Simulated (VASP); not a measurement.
# Al16CuN16 (a cell with a defect) in VASP: further runs, part 2 of 2

VASP 6.6.1. Earlier steps stand in the parts before.

## (3) Single point, PBE0

Contents of POSCAR:

```
Al16CuN16
1.0
    6.2595139100      0.0000000600      0.0000000000
   -3.1297570100      5.4208980300      0.0000000000
    0.0000000000      0.0000000000     10.0348065900
Al N Cu
16 16 1
Direct
    0.3488945200      0.1753860800      0.2613479200
    0.1666326700      0.3349253200      0.5018131300
    0.3327121900      0.1672950800      0.7476984900
    0.1709408500      0.3435353300      0.9873761700
    0.3328332500      0.6673523700      0.2523077800
    0.1666370900      0.8335838600      0.5018124000
    0.3328441900      0.6673588900      0.7422404200
    0.1709464200      0.8292832100      0.9873745700
    0.8248176800      0.1753805300      0.2613636100
    0.6661845400      0.3340289900      0.5076678900
    0.8329223500      0.1672864100      0.7476918100
    0.6661932100      0.3340343800      0.9988640100
    0.8248226000      0.6513105600      0.2613655800
    0.6652745100      0.8335721900      0.5018071300
    0.8329265500      0.6675120300      0.7476910400
    0.6566630600      0.8292673100      0.9873603300
    0.3352606600      0.1685697600      0.4492900300
    0.1695128000      0.3407006600      0.1984053100
    0.3339021400      0.1678899600      0.9409670400
    0.1658608500      0.3333785500      0.6938329600
    0.3328371300      0.6673541900      0.4448319800
    0.1695205400      0.8306928900      0.1984106100
    0.3328418200      0.6673569600      0.9344502900
    0.1658663800      0.8343605700      0.6938327900
    0.8316464300      0.1685644700      0.4493033300
    0.6661883000      0.3340318600      0.1935420100
    0.8323301200      0.1678733900      0.9409642500
    0.6661879000      0.3340316500      0.6972063400
    0.8316510600      0.6649557800      0.4493048200
    0.6594927400      0.8306797900      0.1984490500
    0.8323364600      0.6663331200      0.9409640100
    0.6668215200      0.8343465500      0.6938318100
   -0.0005280500      0.0006702000      0.1301812700
```

Contents of INCAR.step1:

```
ALGO = Normal
EDIFF = 1E-5
ENCUT = 520
GGA = PE
GGA_COMPAT = F
ISIF = 2
ISMEAR = -1
LASPH = T
LCHARG = F
LREAL = Auto
LWAVE = T
NBANDS = 92
NELECT = 138.0
NELM = 120
PREC = Accurate
SIGMA = 0.01
```

Contents of INCAR.step2:

```
AEXX = 0.25
ALGO = Normal
EDIFF = 1E-6
ENCUT = 520
GGA = PE
GGA_COMPAT = F
ISIF = 2
ISMEAR = -1
ISTART = 1
LASPH = T
LCHARG = F
LHFCALC = T
LREAL = Auto
LWAVE = F
NBANDS = 92
NELECT = 138.0
NELM = 120
PREC = Accurate
PRECFOCK = Fast
SIGMA = 0.01
```

Contents of KPOINTS:

```
k-points
0
Gamma
  1 1 1
```

Potentials or basis: VASP PAW PBE potentials, release 64 (Al, N, Cu).

On the command line:

```sh
> cat potpaw_PBE.64/Al/POTCAR potpaw_PBE.64/N/POTCAR potpaw_PBE.64/Cu/POTCAR > POTCAR
> cp INCAR.step1 INCAR
> mpirun -np 1 vasp_gam > vasp.out
> cp INCAR.step2 INCAR
> mpirun -np 1 vasp_gam > vasp.out
```

OUTCAR:

```text
AEXX = 0.25
   EDIFF = 1E-6
   ENCUT = 520
   GGA = PE
   ISIF = 2
   ISMEAR = -1
   ISTART = 1
   LASPH = T
   LHFCALC = T
   LREAL = Auto
   NELECT = 138.0
   NELM = 120
   PREC = Accurate
   PRECFOCK = Fast

 ion  position               nearest neighbor table
   1  0.349  0.175  0.261-  26 1.85  17 1.89  22 1.97  18 1.97  33 2.31   9 2.98  13 2.98  10 3.01
                             6 3.04   2 3.04   5 3.13   5 3.13  12 3.15  13 3.28   9 3.28   4 3.33
   2  0.167  0.335  0.502-  21 1.89  25 1.89  17 1.89  20 1.93   7 3.01   9 3.04   1 3.04  11 3.06
                             3 3.06   5 3.08  14 3.12   6 3.12  10 3.13  10 3.13   6 3.14  14 3.14
   3  0.333  0.167  0.748-  28 1.88  24 1.88  20 1.88  19 1.94  10 3.01   8 3.02   4 3.02   2 3.06
                             6 3.06  12 3.10  15 3.13  11 3.13   7 3.13   7 3.13  11 3.13  15 3.13
   4  0.171  0.344  0.987-  23 1.83  19 1.89  27 1.89  18 2.12  33 2.35   7 3.02   3 3.02  11 3.02
                            16 3.04   8 3.04  12 3.13  12 3.13   5 3.19   8 3.22  16 3.22   1 3.33
   5  0.333  0.667  0.252-  30 1.85  22 1.85  18 1.85  21 1.93   6 3.08  14 3.08   2 3.08  13 3.13
                             9 3.13   1 3.13   1 3.13   9 3.13  13 3.13   4 3.19   8 3.19  16 3.19
   6  0.167  0.834  0.502-  21 1.89  29 1.89  17 1.89  24 1.93   7 3.01  13 3.04   1 3.04  15 3.06
                             3 3.06   5 3.08  14 3.12   2 3.12  10 3.13  10 3.13   2 3.14  14 3.14
   7  0.333  0.667  0.742-  32 1.87  24 1.87  20 1.87  23 1.93   2 3.01   6 3.01  14 3.01  16 3.02
                             8 3.02   4 3.02  15 3.13  11 3.13   3 3.13   3 3.13  11 3.13  15 3.13
   8  0.171  0.829  0.987-  23 1.83  19 1.89  31 1.89  22 2.12  33 2.35   7 3.02   3 3.02  15 3.02
                            16 3.04   4 3.04  12 3.13  12 3.13   5 3.19   4 3.22  16 3.22   1 3.33
   9  0.825  0.175  0.261-  26 1.85  25 1.89  30 1.97  18 1.97  33 2.31   1 2.98  13 2.98  10 3.01
[... 19 lines left out ...]
  21  0.333  0.667  0.445-   2 1.89   6 1.89  14 1.89   5 1.93
  22  0.170  0.831  0.198-   5 1.85  33 1.97   1 1.97  13 1.97   8 2.12
  23  0.333  0.667  0.934-  16 1.83   8 1.83   4 1.83   7 1.93
  24  0.166  0.834  0.694-   7 1.87   3 1.88  15 1.88   6 1.93
  25  0.832  0.169  0.449-  10 1.89   9 1.89   2 1.89  14 1.89
  26  0.666  0.334  0.194-  13 1.85   9 1.85   1 1.85  12 1.95
  27  0.832  0.168  0.941-  12 1.89  16 1.89   4 1.89  11 1.94
  28  0.666  0.334  0.697-   3 1.88  11 1.88  15 1.88  10 1.90
  29  0.832  0.665  0.449-  10 1.89  13 1.89   6 1.89  14 1.89
  30  0.659  0.831  0.198-   5 1.85  33 1.97  13 1.97   9 1.97  16 2.12
  31  0.832  0.666  0.941-  12 1.89  16 1.89   8 1.89  15 1.94
[... 223 lines left out ...]

 number of electron     137.9999984 magnetization

 Free energy of the ion-electron system (eV)
  ---------------------------------------------------
  ext. energy  EPLUGINS =         0.00000000
  ---------------------------------------------------
  free energy    TOTEN  =      -293.68083999 eV

  energy without entropy =     -293.68083999  energy(sigma->0) =     -293.68083999

 E-fermi :   5.7535     XC(G=0):  -8.6272

 val. band max:        5.4777340349   @ k =   0.0000   0.0000   0.0000
 cond. band min:      11.1472284149   @ k =   0.0000   0.0000   0.0000
 fundamental gap:      5.6694943799
 Fermi energy:         5.7535039039

 k-point     1 :       0.0000    0.0000    0.0000
  band No.  band energies     occupation
      1     -11.5733      2.00000
      2     -10.6725      2.00000
      3     -10.5720      2.00000
      4      -9.5764      2.00000
      5      -9.4793      2.00000
      6      -9.4792      2.00000
[... 73 lines left out ...]
     80      13.1458      0.00000
     81      13.1665      0.00000
 [bands above 81 left out]

------------------------ aborting loop because EDIFF is reached ----------------------------------------

  FORCE on cell =-STRESS in cart. coord.  units (eV):
  Direction    XX          YY          ZZ          XY          YZ          ZX
  --------------------------------------------------------------------------------------
  -------------------------------------------------------------------------------------
  Total        3.6248572      3.6284918    -30.1953419      0.0093961     -0.0019431     -0.0027355
  in kB       17.0561350     17.0732371   -142.0789302      0.0442118     -0.0091429     -0.0128714
  external PRESSURE =     -35.9831860 kB  Pullay stress =       0.0000000 kB

 VOLUME and BASIS-vectors are now :
 -----------------------------------------------------------------------------
  energy-cutoff  :      520.00
  volume of cell :      340.50
      direct lattice vectors                 reciprocal lattice vectors
     6.259513910  0.000000060  0.000000000     0.159756813  0.092235641  0.000000000
    -3.129757010  5.420898030  0.000000000    -0.000000002  0.184471279  0.000000000
     0.000000000  0.000000000 10.034806590     0.000000000  0.000000000  0.099653141

 POSITION                                       TOTAL-FORCE (eV/Angst)
 -----------------------------------------------------------------------------------
      1.63499      0.95075      2.62258        -0.036279     -0.022306     -0.014567
     -0.00520      1.81560      5.03560        -0.000625      0.014977      0.036287
      1.55902      0.90689      7.50301         0.010063      0.007526      0.002512
     -0.00518      1.86227      9.90813        -0.001538      0.042872     -0.009547
     -0.00528      3.61765      2.53186        -0.001638      0.001276      0.039643
     -1.56585      4.51877      5.03559         0.012117     -0.007194      0.038300
[... 25 lines left out ...]
      1.56268      4.52291      6.96247        -0.002585     -0.000171     -0.017191
      6.25411      0.00363      1.30634         0.000611      0.000017     -0.137834
 -----------------------------------------------------------------------------------
    total drift:                               -0.011918      0.008045      0.042596

  FREE ENERGIE OF THE ION-ELECTRON SYSTEM (eV)
  ---------------------------------------------------
  free  energy   TOTEN  =      -293.6808399854 eV

  energy  without entropy=     -293.6808399854  energy(sigma->0) =     -293.68083999
```

OUTCAR.step1:

```text
EDIFF = 1E-5
   ENCUT = 520
   GGA = PE
   ISIF = 2
[... 398 lines left out ...]
     -0.00528      3.61765      2.53186        -0.001824      0.001314     -0.005627
     -1.56585      4.51877      5.03559         0.000642     -0.000573      0.003478
[... 25 lines left out ...]
      1.56268      4.52291      6.96247         0.000698      0.001625     -0.003341
      6.25411      0.00363      1.30634         0.000412      0.000082     -0.035087
 -----------------------------------------------------------------------------------
    total drift:                               -0.014899      0.010176      0.014069

  FREE ENERGIE OF THE ION-ELECTRON SYSTEM (eV)
  ---------------------------------------------------
  free  energy   TOTEN  =      -235.6785614903 eV

  energy  without entropy=     -235.6785614903  energy(sigma->0) =     -235.67856149
```

OSZICAR.step1:

```text
N       E                     dE             d eps       ncg     rms          rms(c)
DAV:   1     0.148173078993E+04    0.14817E+04   -0.68643E+04   184   0.155E+03
DAV:   2    -0.323081368744E+02   -0.15140E+04   -0.13521E+04   228   0.404E+02
DAV:   3    -0.263678711139E+03   -0.23137E+03   -0.22166E+03   212   0.163E+02
DAV:   4    -0.278043645652E+03   -0.14365E+02   -0.14192E+02   256   0.448E+01
DAV:   5    -0.278469133200E+03   -0.42549E+00   -0.42406E+00   208   0.673E+00    0.376E+01
DAV:   6    -0.238342776888E+03    0.40126E+02   -0.21928E+02   264   0.945E+01    0.168E+01
DAV:   7    -0.235316724555E+03    0.30261E+01   -0.48695E+01   272   0.819E+01    0.105E+01
DAV:   8    -0.235640535462E+03   -0.32381E+00   -0.80654E+00   296   0.262E+01    0.616E+00
DAV:   9    -0.235692059756E+03   -0.51524E-01   -0.12563E+00   296   0.141E+01    0.128E+00
DAV:  10    -0.235672819386E+03    0.19240E-01   -0.18034E-01   288   0.769E+00    0.614E-01
DAV:  11    -0.235678450268E+03   -0.56309E-02   -0.40744E-02   280   0.106E+00    0.328E-01
DAV:  12    -0.235678760427E+03   -0.31016E-03   -0.10331E-02   288   0.180E+00    0.148E-01
DAV:  13    -0.235678499361E+03    0.26107E-03   -0.24178E-03   288   0.875E-01    0.629E-02
DAV:  14    -0.235678573150E+03   -0.73788E-04   -0.66092E-04   280   0.319E-01    0.294E-02
DAV:  15    -0.235678557702E+03    0.15447E-04   -0.96068E-05   256   0.175E-01    0.893E-03
DAV:  16    -0.235678561490E+03   -0.37880E-05   -0.19840E-05   136   0.202E-02
   1 F= -.23567856E+03 E0= -.23567856E+03  d E =-.141865E-10
```

Wall time 3.5 min (1 thread of Intel Xeon 8481C, shared host); peak memory 0.47 GiB.

Results:

| Property | Result |
| --- | --- |
| Free energy | -293.6808 eV |
| Largest force | 0.138 eV/Å |

Forces in eV/Å, atoms in the order of the input:
```
Al  -0.036 -0.022 -0.015
Al  -0.001  0.015  0.036
Al   0.010  0.008  0.003
Al  -0.002  0.043 -0.010
Al  -0.002  0.001  0.040
Al   0.012 -0.007  0.038
Al   0.001 -0.001  0.014
Al   0.040 -0.022 -0.010
Al   0.037 -0.022 -0.014
Al   0.001 -0.001  0.058
Al  -0.011  0.007  0.003
Al  -0.001  0.001 -0.013
Al   0.001  0.043 -0.015
Al  -0.013 -0.008  0.036
Al  -0.001 -0.012  0.002
Al  -0.038 -0.021 -0.010
N    0.016  0.008 -0.076
N    0.001 -0.052 -0.021
N   -0.075 -0.043  0.079
N   -0.001  0.003 -0.017
N    0.001  0.000  0.016
N   -0.045  0.026 -0.021
N    0.000  0.000  0.042
N    0.003 -0.002 -0.017
N   -0.015  0.009 -0.076
N   -0.001  0.000  0.093
N    0.075 -0.043  0.079
N    0.001 -0.001 -0.050
N    0.000 -0.018 -0.077
N    0.045  0.025 -0.022
N    0.000  0.086  0.079
N   -0.003  0.000 -0.017
Cu   0.001  0.000 -0.138
```

Caveat: the k points lie up to 1.16 Å⁻¹ apart, too coarse for converged energies, forces and pressures; the cell carries a net charge on a neutralising background, which shifts energy and pressure; the cell is charged against a uniform background, so pressure and absolute levels hang on convention; the PAW data sets were made with another functional, which shifts forces and pressure a little.
